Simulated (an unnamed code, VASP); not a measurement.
Al3Ru2: VASP beside the unnamed code

```
CELL_PARAMETERS angstrom
-1.58462 1.58738 7.08807
1.51427 -1.42358 7.03763
1.60722 1.44618 -7.05278
ATOMIC_POSITIONS crystal
Al 0.96735 0.01784 0.97509
Al 0.86381 0.75296 0.00169
Al 0.20313 0.18253 0.00036
Ru 0.64698 0.59005 0.02920
Ru 0.35925 0.37510 0.95754
```

Change from the starting cell: all atoms moved at random (sigma 0.1 Å), cell strained at random (1 %).

Alike in both runs: task single point; functional PBEsol; k mesh 10 × 10 × 12; occupations gaussian, width 0.1 eV; no spin polarisation.

```csv
,VASP,unnamed code
version,VASP 6.6.1,unnamed code
potentials or method,"VASP PAW PBE potentials, release 64 (Al, Ru_pv), cutoff 520 eV","scalar-relativistic, plane waves, PAW"
valence electrons in the cell,37,41
```

```csv
,VASP,unnamed code,unnamed code less VASP
gap on the k mesh at the Fermi level (eV),none,none,-
pressure (GPa),6.7,6.5,-0.18
"traceless stress, the component that is largest in VASP (GPa)",-5.58,-5.54,+0.037
rms of the force components (eV/Å),1.350,1.337,-0.0128
```

VASP's potentials were made for PBE, not for PBEsol. Atom by atom the forces differ by 0.013 eV/Å (rms over components). A gap of «none» marks a metal or a gap that the smearing closes. VASP's potentials hold 37 valence electrons a cell and the unnamed code's 41, so a difference there can come from the potentials and not from the codes.

Cost of the runs:

- unnamed code: 123 s of wall time on 1 thread of an AMD EPYC (Zen 3), started by `dft run input.yaml --threads 1 --pin off --max-ram 2560MiB --backend cpu --events-out ev --progress --plain --runs-dir out`.

Each run was timed once on a host shared with other jobs, which can slow it. A run may also have computed things that aren't shown. The unnamed code was a development build.
